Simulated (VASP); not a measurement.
Input of a VASP 6.6.1 run:

INCAR

```
PREC     = Accurate       # precision mode
ENCUT    = 520            # plane-wave cutoff, eV
EDIFF    = 1E-6           # SCF threshold, eV
ISMEAR   = -1             # smearing method
SIGMA    = 0.05           # smearing width, eV
LREAL    = False          # projectors in reciprocal space
LASPH    = True           # aspherical terms in the spheres
NELM     = 200            # most SCF steps
ALGO     = Normal         # electronic algorithm
ISIF     = 2              # what is computed and relaxed
LWAVE    = False          # write WAVECAR
LCHARG   = False          # write CHGCAR
ISPIN    = 2              # spin polarisation
MAGMOM   = 3 0 0 0 0 0 0 0 0 # initial moments
LORBIT   = 11             # projections on sites
LMAXMIX  = 4              # l up to which the mixer works
GGA      = PE             # functional
NELECT   = 69.0         
NBANDS   = 48             # bands
GGA_COMPAT= False
```

KPOINTS

```
Automatic mesh
0
Gamma
  2 2 2
  0.5 0.5 0.5
```

The input POSCAR:

```
SrTa2O6
1.0
    7.9708780000      0.0000000000      0.0000000000
    0.0000000000      3.9854390000      0.0000000000
    0.0000000000      0.0000000000      3.9854390000
Sr Ta O
1 2 6
Direct
    0.4728130000      0.9962900000      0.9618580000
    0.2283070000      0.4599520000      0.4729550000
    0.7549270000      0.5199920000      0.4934450000
    0.2691240000      0.4616500000      0.9647370000
    0.7501810000      0.4488880000      0.9815130000
    0.0068800000      0.5080110000      0.4726980000
    0.5022260000      0.5061430000      0.4949850000
    0.2449110000      0.0125500000      0.5343760000
    0.7515830000      0.0114310000      0.4817840000
```

Potentials or basis: VASP PAW PBE potentials, release 64 (Sr_sv, Ta_pv, O).

Command:

```console
$ cat potpaw_PBE.64/Sr_sv/POTCAR potpaw_PBE.64/Ta_pv/POTCAR potpaw_PBE.64/O/POTCAR > POTCAR
$ mpirun -np 1 vasp_std > vasp.out
```

(1) What does it give for the site moments?

(2) Predict the net moment.

## Answers

(1) Sr +0.02; Ta +0.36, +0.37; O +0.01, +0.03, -0.02, +0.00 μB.

(2) 1.00 μB per cell.

Caveat: the k points lie up to 0.79 Å⁻¹ apart; the cell carries a net charge on a neutralising background, which shifts energy and pressure.

Cost: the PBE single point behind this (9 atoms in its input) needed 72 s on one MPI rank of Intel Xeon 6975P-C. The host was shared with other jobs, which can slow a run.
